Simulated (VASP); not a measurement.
Input of a VASP 6.6.1 run:

Contents of INCAR:

```
SYSTEM = LiF
PREC = Accurate
ENCUT = 750
EDIFF = 1E-6
ISMEAR = 0
SIGMA = 0.01
LREAL = .False.
LASPH = .True.
NELM = 120
ALGO = Normal
ISIF = 2
LWAVE = .False.
LCHARG = .True.
GGA = PE
LELF = .True.
LVHAR = .True.
NBANDS = 12
GGA_COMPAT = .False.
```

Contents of KPOINTS:

```
regular mesh
0
Gamma
  3 3 3
  0 0 0
```

POSCAR

```
LiF
1.0
    0.0000000000      2.0130000000      2.0130000000
    2.0130000000      0.0000000000      2.0130000000
    2.0130000000      2.0130000000      0.0000000000
Li F
1 1
Direct
    0.0000000000      0.0000000000      0.0000000000
    0.5923831300      0.5074870100      0.4124085200
```

Potentials or basis: VASP PAW PBE potentials, release 64 (Li_sv, F).

The run is started by

```bash
$ cat potpaw_PBE.64/Li_sv/POTCAR potpaw_PBE.64/F/POTCAR > POTCAR
$ mpirun -np 1 vasp_std > vasp.out
```

(1) What does it give for the band gap on the k mesh?

(2) Estimate the pressure.

(3) Predict the largest force.

## Answers

(1) 8.97 eV.

(2) 4.8 GPa.

(3) 0.502 eV/Å.

Caveat: the k points lie up to 0.90 Å⁻¹ apart.

The PBE single point behind this (2 atoms in its input) needed 4.9 s of wall time on one MPI rank of AMD EPYC 7R13 (Zen 3). The host was shared, so the time is rough.
